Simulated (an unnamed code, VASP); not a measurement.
# Ca in VASP and in the unnamed code

Contents of POSCAR:

```
Ca
1.0
   -2.1667648629      2.1667648629      2.1667648629
    2.1667648629     -2.1667648629      2.1667648629
    2.1667648629      2.1667648629     -2.1667648629
Ca
1
Direct
    0.0000000000      0.0000000000      0.0000000000
```

File INCAR.step1:

```
ALGO     = Normal         # electronic algorithm
EDIFF    = 1E-4           # SCF threshold, eV
ENCUT    = 520            # plane-wave cutoff, eV
GGA      = PE             # functional
ISMEAR   = 0              # smearing method
LASPH    = True           # aspherical terms in the spheres
LCHARG   = False          # write CHGCAR
LREAL    = False          # projectors in reciprocal space
LWAVE    = True           # write WAVECAR
NBANDS   = 11             # bands
NELM     = 80             # most SCF steps
PREC     = Accurate       # precision mode
SIGMA    = 0.1            # smearing width, eV
```

INCAR.step2

```
ALGO     = Normal         # electronic algorithm
EDIFF    = 1E-6           # SCF threshold, eV
ENCUT    = 520            # plane-wave cutoff, eV
ISIF     = 2              # what is computed and relaxed
ISMEAR   = 0              # smearing method
ISTART   = 1            
LASPH    = True           # aspherical terms in the spheres
LCHARG   = False          # write CHGCAR
LMIXTAU  = True         
LREAL    = False          # projectors in reciprocal space
LWAVE    = False          # write WAVECAR
METAGGA  = R2SCAN         # meta-GGA
NBANDS   = 11             # bands
NELM     = 80             # most SCF steps
PREC     = Accurate       # precision mode
SIGMA    = 0.1            # smearing width, eV
```

Contents of KPOINTS:

```
k-points
0
Gamma
  14 14 14
```

Input for the unnamed code:

```yaml
crystal:
  lattice:
    - [-2.1667648629, 2.1667648629, 2.1667648629]
    - [2.1667648629, -2.1667648629, 2.1667648629]
    - [2.1667648629, 2.1667648629, -2.1667648629]
  atoms:
    - { symbol: Ca, position: [0.0, 0.0, 0.0] }
basis:
  ecutwfc: 500
kpoints:
  mp_grid: { grid: [14, 14, 14] }
hamiltonian:
  xc: r2scan
scf:
  occupations: { method: gaussian, width: 0.1 }
output:
  forces: true
  stress: true
  eigenvalues: true
```

Alike in both runs: task single point; functional r2SCAN; k mesh 14 × 14 × 14; occupations gaussian, width 0.1 eV; no spin polarisation.

|  | VASP | unnamed code |
| --- | --- | --- |
| version | VASP 6.6.1 | unnamed code |
| potentials or method | VASP PAW PBE potentials, release 64 (Ca_sv) | scalar-relativistic, plane waves, PAW |
| plane-wave cutoff (eV) | 520 | 500 |
| valence electrons in the cell | 10 | 10 |

VASP gave:

* gap on the k mesh at the Fermi level (eV): none
* pressure (GPa): 1.3

Q: Estimate the unnamed code's values.

A: gap on the k mesh at the Fermi level (eV): none; pressure (GPa): 1.2.

VASP's potentials were made for PBE, not for r2SCAN. A gap of «none» marks a metal or a gap that the smearing closes.

Run times:

|  | VASP | unnamed code |
| --- | --- | --- |
| wall time | not given | 5.6 s |
| run on | 1 core | 1 thread |
| processor | virtual AMD Turin | not recorded |
| launch command | `mpirun -np 1 vasp_std > vasp.out` | `dft run input.yaml --threads 1 --pin off --max-ram 2560MiB --backend cpu --events-out ev --progress --plain --runs-dir out` |

Each run was timed once on a shared host, so it is rough. A time includes anything else that the run computed. The unnamed code was a development build. These times show the scale of the cost.
